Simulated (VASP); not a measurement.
# BaTiO3 (P1) in VASP: single point with PBE

Aim: the single point of BaTiO3 with PBE.

Everything below comes from runs of VASP 6.6.1. Logs are shortened: lines on timing, memory, paths and dates and some standing lists are left out, and cuts for length are marked.

**1. The cell of the first run**

The typed cell holds 5 atoms: a = 4.193 Å, b = 3.931 Å, c = 4.064 Å, α = 85.93°, β = 93.35°, γ = 89.76°.

**2. Single point, PBE (strain +0.1125 x Voigt [0, 0, 0, 0, 0, 1])**

Input file INCAR:

```
SYSTEM = BaTiO3
ALGO = Normal
EDIFF = 1E-6
ENCUT = 520
GGA = PE
ISIF = 2
ISMEAR = 0
LASPH = .True.
LCHARG = .True.
LELF = .True.
LREAL = .False.
LVHAR = .True.
LWAVE = .False.
NBANDS = 28
NELM = 60
PREC = Accurate
SIGMA = 0.05
```

Input file KPOINTS:

```
k-points
0
Gamma
  6 6 6
  0 0 0
```

Input file POSCAR:

```
BaTiO3
1.0
    2.9560516392      1.8140423605      2.3563003940
   -2.7700897429      1.4919469078      2.3563003940
   -0.1859618963     -3.3059892684      2.3563003940
Ba Ti O
1 1 3
Direct
    0.0049545205      0.0049545205      0.0049545205
    0.5191875227      0.5191875227      0.5191875227
    0.4883938465      0.4883938465      0.9777702638
    0.4883938465      0.9777702638      0.4883938465
    0.9777702638      0.4883938465      0.4883938465
```

Potentials or basis: VASP PAW PBE potentials, release 64 (Ba_sv, Ti_sv, O).

Run with:

```bash
$ cat potpaw_PBE.64/Ba_sv/POTCAR potpaw_PBE.64/Ti_sv/POTCAR potpaw_PBE.64/O/POTCAR > POTCAR
$ mpirun -np 1 vasp_std > vasp.out
```

OUTCAR:

```text
SYSTEM = BaTiO3
   EDIFF = 1E-6
   ENCUT = 520
   GGA = PE
   ISIF = 2
   ISMEAR = 0
   LASPH = .True.
   LREAL = .False.
   NELM = 60
   PREC = Accurate

 ion  position               nearest neighbor table
   1  0.005  0.005  0.005-   5 2.73   5 2.73   4 2.74   3 2.79   5 2.84   3 2.87   3 2.88   4 2.93
                             3 2.98   4 3.01   4 3.01   5 3.02   2 3.33   2 3.40   2 3.43   2 3.48
   2  0.519  0.519  0.519-   4 1.80   3 1.87   5 1.94   4 2.14   3 2.21   5 2.27   1 3.33   1 3.40
                             1 3.43   1 3.48   1 3.55   1 3.63   1 3.64   1 3.70
   3  0.488  0.488  0.978-   2 1.87   2 2.21   1 2.79   1 2.87   1 2.88   1 2.98
   4  0.488  0.978  0.488-   2 1.80   2 2.14   1 2.74   1 2.93   1 3.01   1 3.01
   5  0.978  0.488  0.488-   2 1.94   2 2.27   1 2.73   1 2.73   1 2.84   1 3.02

  LATTYP: Found a triclinic cell.
 ALAT       =     5.4495787249
 B/A-ratio  =     0.7213096629
 C/A-ratio  =     0.7694149429
 COS(alpha) =     0.0042518131
 COS(beta)  =     0.0466014634
 COS(gamma) =     0.6683288658

  Lattice vectors:

 A1 = (  -2.5841278466,   4.7979361762,   0.0000000000)
 A2 = (  -2.7700897429,   1.4919469078,   2.3563003940)
 A3 = (   2.9560516392,   1.8140423605,   2.3563003940)

Analysis of symmetry for initial positions (statically):
=====================================================================
 Subroutine PRICEL returns:
 Original cell was already a primitive cell.

 Routine SETGRP: Setting up the symmetry group for a
 triclinic supercell.

 Subroutine GETGRP returns: Found  1 space group operations
 (whereof  1 operations were pure point group operations)
 out of a pool of  2 trial point group operations.

The static configuration has the point symmetry C_1 .

Analysis of symmetry for dynamics (positions and initial velocities):
=====================================================================
 Subroutine PRICEL returns:
 Original cell was already a primitive cell.

 Routine SETGRP: Setting up the symmetry group for a
 triclinic supercell.

 Subroutine GETGRP returns: Found  1 space group operations
 (whereof  1 operations were pure point group operations)
 out of a pool of  2 trial point group operations.

The dynamic configuration has the point symmetry C_1 .

 Subroutine INISYM returns: Found  1 space group operations
 (whereof  1 operations are pure point group operations),
 and found     1 'primitive' translations

----------------------------------------------------------------------------------------

                                     Primitive cell

  volume of cell :      66.6974

  direct lattice vectors                    reciprocal lattice vectors
     2.956051639  1.814042361  2.356300394     0.169502464  0.091292593  0.141464702
    -2.770089743  1.491946908  2.356300394    -0.180881517  0.111001692  0.141464702
    -0.185961896 -3.305989268  2.356300394     0.011379054 -0.202294286  0.141464702

  length of vectors
     4.192987303  3.930833793  4.064024904     0.238909365  0.255052467  0.247112773

  position of ions in fractional coordinates (direct lattice)
     0.004954521  0.004954521  0.004954521
     0.519187523  0.519187523  0.519187523
     0.488393847  0.488393847  0.977770264
     0.488393847  0.977770264  0.488393847
     0.977770264  0.488393847  0.488393847

  ion indices of the primitive-cell ions
   primitive index   ion index
                 1           1
                 2           2
                 3           3
                 4           4
                 5           5

----------------------------------------------------------------------------------------

 KPOINTS: k-points

Automatic generation of k-mesh.
 Grid dimensions read from file:
 generate k-points for:    6    6    6

 Generating k-lattice:

  Cartesian coordinates                     Fractional coordinates (reciprocal lattice)
     0.028250411  0.015215432  0.023577450     0.166666667 -0.000000000  0.000000000
    -0.030146920  0.018500282  0.023577450     0.000000000  0.166666667 -0.000000000
     0.001896509 -0.033715714  0.023577450    -0.000000000  0.000000000  0.166666667

  Length of vectors
     0.039818228  0.042508744  0.041185462

  Shift w.r.t. Gamma in fractional coordinates (k-lattice)
     0.000000000  0.000000000  0.000000000

 Subroutine IBZKPT returns following result:
 ===========================================

 Found    112 irreducible k-points:

 Following reciprocal coordinates:
            Coordinates               Weight
  0.000000  0.000000  0.000000      1.000000
  0.166667  0.000000 -0.000000      2.000000
  0.333333 -0.000000 -0.000000      2.000000
  0.500000  0.000000  0.000000      1.000000
 -0.000000  0.166667 -0.000000      2.000000
  0.166667  0.166667 -0.000000      2.000000
[... 16 lines left out ...]
  0.333333 -0.000000  0.166667      2.000000
  0.500000 -0.000000  0.166667      2.000000
 [... further k-points ...]
   k-points           NKPTS =    112   k-points in BZ     NKDIM =    112   number of bands    NBANDS=     28
   number of dos      NEDOS =    301   number of ions     NIONS =      5
   total plane-waves  NPLWV =  28800
   dimension x,y,z NGX =    32 NGY =   30 NGZ =   30
   dimension x,y,z NGXF=    64 NGYF=   60 NGZF=   60
   ions per type =               1   1   3
   NGX,Y,Z   is equivalent  to a cutoff of  12.69, 12.69, 12.27 a.u.
   NGXF,Y,Z  is equivalent  to a cutoff of  25.38, 25.38, 24.54 a.u.
 SYSTEM =  BaTiO3
   PREC   = accura    normal or accurate (medium, high low for compatibility)
   ISTART =      0    job   : 0-new  1-cont  2-samecut
   ICHARG =      2    charge: 1-file 2-atom 10-const
   ISPIN  =      1    spin polarized calculation?
   LNONCOLLINEAR =      F non collinear calculations
   LSORBIT =      F    spin-orbit coupling
   LASPH  =      T    aspherical Exc in radial PAW
   ENCUT  =  520.0 eV  38.22 Ry    6.18 a.u.   7.80  7.31  7.56*2*pi/ulx,y,z
   NELM   =     60;   NELMIN=  2; NELMDL= -5     # of ELM steps
   EDIFF  = 0.1E-05   stopping-criterion for ELM
   LREAL  =      F    real-space projection
[... 7 lines left out ...]
   TEBEG  =    0.0;   TEEND  =   0.0 temperature during run
   PSTRESS=    0.0 pullay stress
   NELECT =      40.0000    total number of electrons
   NUPDOWN=      -1.0000    fix difference up-down
   EMIN   =  10.00;   EMAX   =-10.00  energy-range for DOS
   EFERMI =   0.00;   METHOD = LEGACY
   ISMEAR =     0;   SIGMA  =   0.05  broadening in eV -4-tet -1-fermi 0-gaus
   EFERMI_NEDOS =   21; number of points for ismear=-14 and -15
   IALGO  =     38    algorithm
   IMIX   =      4    mixing-type and parameters
     AMIX     =   0.40;   BMIX     =  1.00
     AMIX_MAG =   1.60;   BMIX_MAG =  1.00
  volume/ion in A,a.u.               =      13.34        90.02
  Fermi-wavevector in a.u.,A,eV,Ry     =   1.380570  2.608899 25.932347  1.905974
  Thomas-Fermi vector in A             =   2.505435
   LORBIT       =      0    0 simple, 1 ext, 2 COOP (PROOUT), +10 PAW based schemes
   GGA     = PE    functional components
   LHFCALC =     F    Hartree Fock is set to
   AEXX    =    0.0000 exact exchange contribution
   IVDW    =     0    specifies the selected vdW correction
   LEPSILON=     F    determine dielectric tensor
   LRPA    =     F    only Hartree local field effects (RPA)
 non-spin polarized calculation
 Gauss-broadening in eV      SIGMA  =   0.05
  energy-cutoff  :      520.00
  volume of cell :       66.70
 maximum number of plane-waves:      1811
   NGX = 15   NGY = 15   NGZ = 15

 number of electron      40.0000000 magnetization

 Free energy of the ion-electron system (eV)
  ---------------------------------------------------
  ext. energy  EPLUGINS =         0.00000000
  ---------------------------------------------------
  free energy    TOTEN  =       -39.77024507 eV

  energy without entropy =      -39.77024507  energy(sigma->0) =      -39.77024507

 E-fermi :   3.8291     XC(G=0): -11.0196

 val. band max:        3.5876681152   @ k =   0.5000   0.5000   0.5000
 cond. band min:       5.8550585750   @ k =   0.0000   0.0000   0.0000
 fundamental gap:      2.2673904597
 Fermi energy:         3.8291118284

 k-point     1 :       0.0000    0.0000    0.0000
  band No.  band energies     occupation
      1     -52.8305      2.00000
      2     -29.1483      2.00000
      3     -29.0913      2.00000
      4     -29.0364      2.00000
      5     -21.4376      2.00000
      6     -13.3407      2.00000
[... 20 lines left out ...]
     27       8.8283      0.00000
     28      10.3419      0.00000

 k-point     2 :       0.1667    0.0000   -0.0000
  band No.  band energies     occupation
      1     -52.8304      2.00000
      2     -29.1483      2.00000
      3     -29.0938      2.00000
      4     -29.0408      2.00000
      5     -21.4186      2.00000
      6     -13.3877      2.00000
[... 20 lines left out ...]
     27       9.2350      0.00000
     28      10.8815      0.00000

 k-point     3 :       0.3333   -0.0000   -0.0000
  band No.  band energies     occupation
      1     -52.8302      2.00000
      2     -29.1483      2.00000
      3     -29.1001      2.00000
      4     -29.0479      2.00000
      5     -21.3801      2.00000
      6     -13.5022      2.00000
[... 20 lines left out ...]
     27      10.1129      0.00000
     28      11.8627      0.00000

 k-point     4 :       0.5000    0.0000    0.0000
  band No.  band energies     occupation
      1     -52.8300      2.00000
      2     -29.1485      2.00000
      3     -29.1039      2.00000
      4     -29.0507      2.00000
      5     -21.3606      2.00000
      6     -13.5659      2.00000
[... 578 lines left out ...]
     27       9.7698      0.00000
     28      11.0952      0.00000

 k-point    23 :       0.3333   -0.0000    0.1667
  band No.  band energies     occupation
      1     -52.8300      2.00000
      2     -29.1498      2.00000
      3     -29.1029      2.00000
      4     -29.0533      2.00000
      5     -21.3599      2.00000
      6     -13.4490      2.00000
[... 20 lines left out ...]
     27      10.6846      0.00000
     28      11.7647      0.00000

 k-point    24 :       0.5000   -0.0000    0.1667
  band No.  band energies     occupation
      1     -52.8298      2.00000
      2     -29.1499      2.00000
      3     -29.1057      2.00000
      4     -29.0569      2.00000
      5     -21.3445      2.00000
      6     -13.4698      2.00000
[... 20 lines left out ...]
     27      11.1049      0.00000
     28      12.0554      0.00000

 [... further k-points ...]

------------------------ aborting loop because EDIFF is reached ----------------------------------------

  FORCE on cell =-STRESS in cart. coord.  units (eV):
  Direction    XX          YY          ZZ          XY          YZ          ZX
  --------------------------------------------------------------------------------------
  -------------------------------------------------------------------------------------
  Total        1.5591353      1.3893718      1.0999285     -5.0009269      0.1302459      0.3786355
  in kB       37.4528843     33.3748976     26.4220155   -120.1301398      3.1287115      9.0954209
  external PRESSURE =      32.4165991 kB  Pullay stress =       0.0000000 kB

 VOLUME and BASIS-vectors are now :
 -----------------------------------------------------------------------------
  energy-cutoff  :      520.00
  volume of cell :       66.70
      direct lattice vectors                 reciprocal lattice vectors
     2.956051639  1.814042361  2.356300394     0.169502464  0.091292593  0.141464702
    -2.770089743  1.491946908  2.356300394    -0.180881517  0.111001692  0.141464702
    -0.185961896 -3.305989268  2.356300394     0.011379054 -0.202294286  0.141464702

 POSITION                                       TOTAL-FORCE (eV/Angst)
 -----------------------------------------------------------------------------------
     -0.00000     -0.00000      0.03502         0.010880     -0.013988     -0.039375
      0.00000     -0.00000      3.67009         0.638937     -0.111869     -0.165079
     -0.09101     -1.61787      4.60553         0.213960     -0.021583      0.014872
     -1.35562      0.73012      4.60553        -0.541293      0.439944      0.333090
      1.44662      0.88775      4.60553        -0.322484     -0.292505     -0.143509
 -----------------------------------------------------------------------------------
    total drift:                               -0.000111      0.000226      0.000238

  FREE ENERGIE OF THE ION-ELECTRON SYSTEM (eV)
  ---------------------------------------------------
  free  energy   TOTEN  =       -39.7702450710 eV

  energy  without entropy=      -39.7702450710  energy(sigma->0) =      -39.77024507
```

Wall time 2.2 min (1 thread of Oxide Virtual Turin-like, shared host); peak memory 0.29 GiB.

What came out:

```yaml
Free_energy: -39.7702 eV
Pressure: 3.2 GPa
Largest_force: 0.773 eV/Å
Band_gap_on_the_k_mesh: 2.27 eV (least direct gap 2.69 eV)
```

Forces on the atoms (eV/Å):
```
Ba   0.011 -0.014 -0.039
Ti   0.639 -0.112 -0.165
O    0.214 -0.022  0.015
O   -0.541  0.440  0.333
O   -0.322 -0.293 -0.144
```

Levels at points of the mesh, in eV from the valence-band top:
```csv
k point,band 16,band 17,band 18,band 19,band 20,band 21,band 22,band 23,band 24,band 25
"(0.00, 0.00, 0.00)",-1.51,-0.97,-0.83,-0.73,-0.42,2.27,2.55,2.61,4.10,4.60
"(0.50, 0.00, 0.00)",-2.02,-1.56,-1.39,-1.34,-0.69,2.62,3.40,3.48,4.49,5.63
"(0.00, 0.50, 0.00)",-2.27,-1.87,-1.71,-1.26,-0.92,2.58,3.76,4.02,4.11,5.88
"(0.50, 0.50, 0.00)",-2.53,-1.69,-1.05,-0.95,-0.28,3.40,3.86,4.10,4.72,7.24
"(0.00, 0.00, 0.50)",-2.04,-1.76,-1.62,-1.18,-1.00,2.60,3.55,3.74,4.25,5.81
"(0.50, 0.00, 0.50)",-2.50,-1.68,-1.30,-1.21,-0.24,3.49,3.70,3.81,5.07,6.98
"(0.00, 0.50, 0.50)",-2.73,-1.70,-0.89,-0.57,-0.11,3.57,3.87,4.21,4.46,7.58
"(0.50, 0.50, 0.50)",-2.51,-2.11,-0.19,-0.12,0.00,3.98,4.13,4.42,6.01,6.43
```

Caveat: the cell differs from its parent crystal (strain +0.1125 x Voigt [0, 0, 0, 0, 0, 1]); the cell stands under pressure; spin-orbit coupling is left out, which moves the levels of the heavy elements. A k mesh can miss the band edges.
